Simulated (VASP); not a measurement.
# Mg3TiN3 (P6/mmm) in VASP: notebook, part 2 of 2

VASP 6.6.1. Earlier steps stand in the parts before.

**4. Single point, PBE, collinear spin**

This run uses another cell than the first one, of 14.02 Å³/atom.

INCAR

```
SYSTEM = Mg3TiN3
  PREC = Accurate
  ENCUT = 600
  EDIFF = 1E-6
  ISMEAR = 0
  SIGMA = 0.15
  LREAL = .False.
  LASPH = .True.
  NELM = 200
  ALGO = Normal
  ISIF = 2
  LWAVE = .False.
  LCHARG = .False.
  ISPIN = 2
  MAGMOM = 0 0 0 1 0 0 0
  LORBIT = 11
  LMAXMIX = 4
  GGA = PE
  NBANDS = 30
  GGA_COMPAT = .False.
```

KPOINTS

```
Automatic mesh
0
Gamma
  3 3 2
  0 0 0
```

POSCAR

```
Mg3TiN3
1.0
    5.3919871988      0.0000000000      0.0000000000
   -2.6959935994      4.6695978910      0.0000000000
    0.0000000000      0.0000000000      3.8976127031
Mg Ti N
3 1 3
Direct
    0.5000000000      0.0000000000      0.5000000000
    0.0000000000      0.5000000000      0.5000000000
    0.5000000000      0.5000000000      0.5000000000
    0.0000000000      0.0000000000      0.0000000000
    0.5000000000      0.0000000000      0.0000000000
    0.0000000000      0.5000000000      0.0000000000
    0.5000000000      0.5000000000      0.0000000000
```

Potentials or basis: VASP PAW PBE potentials, release 64 (Mg, Ti_sv, N).

Started as:

```
$ cat potpaw_PBE.64/Mg/POTCAR potpaw_PBE.64/Ti_sv/POTCAR potpaw_PBE.64/N/POTCAR > POTCAR
$ mpirun -np 1 vasp_std > vasp.out
```

OUTCAR:

```text
SYSTEM = Mg3TiN3
   PREC = Accurate
   ENCUT = 600
   EDIFF = 1E-6
   ISMEAR = 0
   LREAL = .False.
   LASPH = .True.
   NELM = 200
   ISIF = 2
   ISPIN = 2
   LORBIT = 11
   GGA = PE

 ion  position               nearest neighbor table
   1  0.500  0.000  0.500-   5 1.95   5 1.95   2 2.70   3 2.70   3 2.70   2 2.70
   2  0.000  0.500  0.500-   6 1.95   6 1.95   1 2.70   1 2.70   3 2.70   3 2.70
   3  0.500  0.500  0.500-   7 1.95   7 1.95   1 2.70   1 2.70   2 2.70   2 2.70
   4  0.000  0.000  0.000-
   5  0.500  0.000  0.000-   1 1.95   1 1.95
   6  0.000  0.500  0.000-   2 1.95   2 1.95
   7  0.500  0.500  0.000-   3 1.95   3 1.95

  LATTYP: Found a hexagonal cell.
 ALAT       =     5.3919871988
 C/A-ratio  =     0.7228527367

  Lattice vectors:

 A1 = (   5.3919871988,   0.0000000000,   0.0000000000)
 A2 = (  -2.6959935994,   4.6695978910,   0.0000000000)
 A3 = (   0.0000000000,   0.0000000000,   3.8976127031)

Analysis of symmetry for initial positions (statically):
=====================================================================
 Subroutine PRICEL returns:
 Original cell was already a primitive cell.

 Routine SETGRP: Setting up the symmetry group for a
 hexagonal supercell.

 Subroutine GETGRP returns: Found 24 space group operations
 (whereof 24 operations were pure point group operations)
 out of a pool of 24 trial point group operations.

The static configuration has the point symmetry D_6h.

Analysis of symmetry for dynamics (positions and initial velocities):
=====================================================================
 Subroutine PRICEL returns:
 Original cell was already a primitive cell.

 Routine SETGRP: Setting up the symmetry group for a
 hexagonal supercell.

 Subroutine GETGRP returns: Found 24 space group operations
 (whereof 24 operations were pure point group operations)
 out of a pool of 24 trial point group operations.

The dynamic configuration has the point symmetry D_6h.

Analysis of structural, dynamic, and magnetic symmetry:
=====================================================================
 Subroutine PRICEL returns:
 Original cell was already a primitive cell.

 Routine SETGRP: Setting up the symmetry group for a
 hexagonal supercell.

 Subroutine GETGRP returns: Found 24 space group operations
 (whereof 24 operations were pure point group operations)
 out of a pool of 24 trial point group operations.

The overall configuration has the point symmetry D_6h.

 Subroutine INISYM returns: Found 24 space group operations
 (whereof 24 operations are pure point group operations),
 and found     1 'primitive' translations

----------------------------------------------------------------------------------------

                                     Primitive cell

  volume of cell :      98.1357

  direct lattice vectors                    reciprocal lattice vectors
     5.391987199  0.000000000  0.000000000     0.185460381  0.107075601  0.000000000
    -2.695993599  4.669597891  0.000000000     0.000000000  0.214151202  0.000000000
     0.000000000  0.000000000  3.897612703     0.000000000  0.000000000  0.256567308

  length of vectors
     5.391987199  5.391987199  3.897612703     0.214151202  0.214151202  0.256567308

  position of ions in fractional coordinates (direct lattice)
     0.500000000  0.000000000  0.500000000
     0.000000000  0.500000000  0.500000000
[... 80 lines left out ...]
   NUPDOWN=      -1.0000    fix difference up-down
   EMIN   =  10.00;   EMAX   =-10.00  energy-range for DOS
   EFERMI =   0.00;   METHOD = LEGACY
   ISMEAR =     0;   SIGMA  =   0.15  broadening in eV -4-tet -1-fermi 0-gaus
   EFERMI_NEDOS =   21; number of points for ismear=-14 and -15
   IALGO  =     38    algorithm
   IMIX   =      4    mixing-type and parameters
     AMIX     =   0.40;   BMIX     =  1.00
     AMIX_MAG =   1.60;   BMIX_MAG =  1.00
  volume/ion in A,a.u.               =      14.02        94.61
  Fermi-wavevector in a.u.,A,eV,Ry     =   1.138423  2.151308 17.633256  1.296008
  Thomas-Fermi vector in A             =   2.275128
   LORBIT       =     11    0 simple, 1 ext, 2 COOP (PROOUT), +10 PAW based schemes
   GGA     = PE    functional components
   LHFCALC =     F    Hartree Fock is set to
   AEXX    =    0.0000 exact exchange contribution
   IVDW    =     0    specifies the selected vdW correction
   LEPSILON=     F    determine dielectric tensor
   LRPA    =     F    only Hartree local field effects (RPA)
 spin polarized calculation
 Gauss-broadening in eV      SIGMA  =   0.15
  energy-cutoff  :      600.00
  volume of cell :       98.14
 maximum number of plane-waves:      3306
 NGX is ok and might be reduce to    48

 number of electron      33.0000000 magnetization      -0.0015833

 number of electron      33.0000000 magnetization       0.0070053

 Free energy of the ion-electron system (eV)
  ---------------------------------------------------
  ext. energy  EPLUGINS =         0.00000000
  ---------------------------------------------------
  free energy    TOTEN  =       -31.21958704 eV

  energy without entropy =      -31.16514189  energy(sigma->0) =      -31.19236447

 E-fermi :   4.4857     XC(G=0): -10.0938

 val. band max:        4.4812964870   @ k =   0.3333   0.3333   0.5000
 cond. band min:       4.5484741879   @ k =   0.3333   0.3333   0.5000
 fundamental gap:      0.0671777009
 Fermi energy:         4.4857380383

 spin component 1

 k-point     1 :       0.0000    0.0000    0.0000
  band No.  band energies     occupation
      1     -53.6736      1.00000
      2     -29.9533      1.00000
      3     -29.9533      1.00000
      4     -29.6955      1.00000
      5     -10.2359      1.00000
      6      -8.3803      1.00000
[... 175 lines left out ...]
     27      10.4570      0.00000
     28      12.5339      0.00000
 Fermi energy:         4.4857380383

 spin component 2

 k-point     1 :       0.0000    0.0000    0.0000
  band No.  band energies     occupation
      1     -53.6676      1.00000
      2     -29.9481      1.00000
      3     -29.9481      1.00000
      4     -29.6880      1.00000
      5     -10.2358      1.00000
      6      -8.3803      1.00000
[... 175 lines left out ...]
     27      10.4594      0.00000
     28      12.5355      0.00000
 [bands above 28 left out]

------------------------ aborting loop because EDIFF is reached ----------------------------------------

  FORCE on cell =-STRESS in cart. coord.  units (eV):
  Direction    XX          YY          ZZ          XY          YZ          ZX
  --------------------------------------------------------------------------------------
  -------------------------------------------------------------------------------------
  Total       -0.0314371     -0.0314371      0.0100295      0.0000000      0.0000000      0.0000000
  in kB       -0.5132472     -0.5132472      0.1637423      0.0000000      0.0000000      0.0000000
  external PRESSURE =      -0.2875840 kB  Pullay stress =       0.0000000 kB

 VOLUME and BASIS-vectors are now :
 -----------------------------------------------------------------------------
  energy-cutoff  :      600.00
  volume of cell :       98.14
      direct lattice vectors                 reciprocal lattice vectors
     5.391987199  0.000000000  0.000000000     0.185460381  0.107075601  0.000000000
    -2.695993599  4.669597891  0.000000000     0.000000000  0.214151202  0.000000000
     0.000000000  0.000000000  3.897612703     0.000000000  0.000000000  0.256567308

 POSITION                                       TOTAL-FORCE (eV/Angst)
 -----------------------------------------------------------------------------------
      2.69599      0.00000      1.94881        -0.000000      0.000000      0.000000
     -1.34800      2.33480      1.94881        -0.000000      0.000000      0.000000
      1.34800      2.33480      1.94881         0.000000      0.000000      0.000000
      0.00000      0.00000      0.00000        -0.000000      0.000000      0.000000
      2.69599      0.00000      0.00000        -0.000000      0.000000      0.000000
     -1.34800      2.33480      0.00000        -0.000000      0.000000      0.000000
      1.34800      2.33480      0.00000         0.000000      0.000000      0.000000
 -----------------------------------------------------------------------------------
    total drift:                               -0.000000      0.000000      0.000000

  FREE ENERGIE OF THE ION-ELECTRON SYSTEM (eV)
  ---------------------------------------------------
  free  energy   TOTEN  =       -31.2195870389 eV

  energy  without entropy=      -31.1651418919  energy(sigma->0) =      -31.19236447

 total charge

# of ion       s       p       d       tot
------------------------------------------
    1        0.211   0.217   0.056   0.484
    2        0.211   0.217   0.056   0.484
    3        0.211   0.217   0.056   0.484
    4        2.112   6.040   1.715   9.867
    5        1.318   2.204   0.000   3.523
    6        1.318   2.204   0.000   3.523
    7        1.318   2.204   0.000   3.523
--------------------------------------------------
tot          6.701  13.305   1.883  21.889

 magnetization (x)

# of ion       s       p       d       tot
------------------------------------------
    1        0.000  -0.000   0.000   0.000
    2        0.000  -0.000   0.000   0.000
    3        0.000  -0.000   0.000   0.000
    4        0.000  -0.000   0.006   0.006
    5        0.000  -0.000   0.000  -0.000
    6        0.000  -0.000   0.000  -0.000
    7        0.000  -0.000   0.000  -0.000
--------------------------------------------------
tot          0.000  -0.000   0.006   0.006
```

Wall time 88 s (1 thread of Intel Xeon (Emerald Rapids), shared host); peak memory 0.33 GiB.

What came out:

```yaml
Free_energy: -31.2196 eV
Pressure: 0.0 GPa
Net_moment: 0.01 μB per cell
Valence_electrons_inside_the_program's_atomic_spheres: Mg 0.48; Ti 9.87; N 3.52
```

Caveat: the k points lie up to 0.81 Å⁻¹ apart, too coarse for converged energies, forces and pressures.

**5. The runs side by side**

```csv
cell,k mesh,gap on the mesh (eV),pressure (GPa),moment (μB)
"a = 6.683, b = 6.683, c = 3.783 Å, angles 90.0, 90.0, 120.0°, 7 atoms, atomic positions A",3 × 3 × 3,none,0.1,1.54
"a = 6.686, b = 6.686, c = 3.782 Å, angles 90.0, 90.0, 120.0°, 7 atoms, atomic positions A",3 × 3 × 3,none,0.0,1.54
"a = 5.392, b = 5.392, c = 3.898 Å, angles 90.0, 90.0, 120.0°, 7 atoms, atomic positions B",3 × 3 × 2,none,0.0,0.01
```

Alike in all rows: task single point; level PBE; potentials or basis VASP PAW PBE potentials, release 64 (Mg, Ti_sv, N); spin collinear; cutoff (eV) 600; smearing gaussian 0.15 eV.

Caveats: all runs use coarse meshes.

Total energies depend on the potentials used, so only differences within one code and one set of settings carry meaning.

The gap in the log of VASP goes by the Fermi energy; the results here count the filled bands.